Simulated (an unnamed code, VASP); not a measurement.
Two plane-wave programs on P

```
P
1.0
     1.67473   -4.94785    0.00000
     1.67473    4.94785    0.00000
     0.00000    0.00000    3.83068
P
4
Direct
  0.88884 0.11116 0.05697
  0.61116 0.38884 0.55697
  0.11116 0.88884 0.94303
  0.38884 0.61116 0.44303
```

Alike in both runs: functional PBEsol; dispersion D3(BJ); k mesh 14 × 14 × 12; occupations gaussian, width 0.1 eV; no spin polarisation.

The unnamed code relaxed the structure, and its values are those at the end. VASP's run is a single point on that final structure, the one shown.

|  | VASP | unnamed code |
| --- | --- | --- |
| version | VASP 6.6.1 | unnamed code |
| potentials or method | VASP PAW PBE potentials, release 64 (P) | scalar-relativistic, plane waves, PAW |
| plane-wave cutoff (eV) | 520 | 420 |
| valence electrons in the cell | 20 | 20 |

|  | VASP | unnamed code | unnamed code less VASP |
| --- | --- | --- | --- |
| gap on the k mesh at the Fermi level (eV) | none | none | - |
| pressure (GPa) | 0.0 | 0.0 | +0.03 |
| rms of the force components (eV/Å) | 0.023 | 0.001 | -0.0227 |

VASP's potentials were made for PBE, not for PBEsol. A gap of «none» marks a metal or a gap that the smearing closes.

How long it took:

|  | unnamed code | VASP |
| --- | --- | --- |
| wall time | 69 s | not given |
| run on | 1 thread | 1 core |
| processor | Intel Xeon 6975P-C (Granite Rapids) | Intel Xeon Platinum 8375C (Ice Lake) |
| launch command | `dft run input.yaml --threads 1 --pin off --max-ram 2560MiB --backend cpu --events-out ev --progress --plain --runs-dir out` | `mpirun -np 1 vasp_std > vasp.out` |

Each run was timed once on a shared host, so it is rough. The unnamed code's time covers its whole relaxation, of 6 steps. The unnamed code was a development build. These times show the scale of the cost.
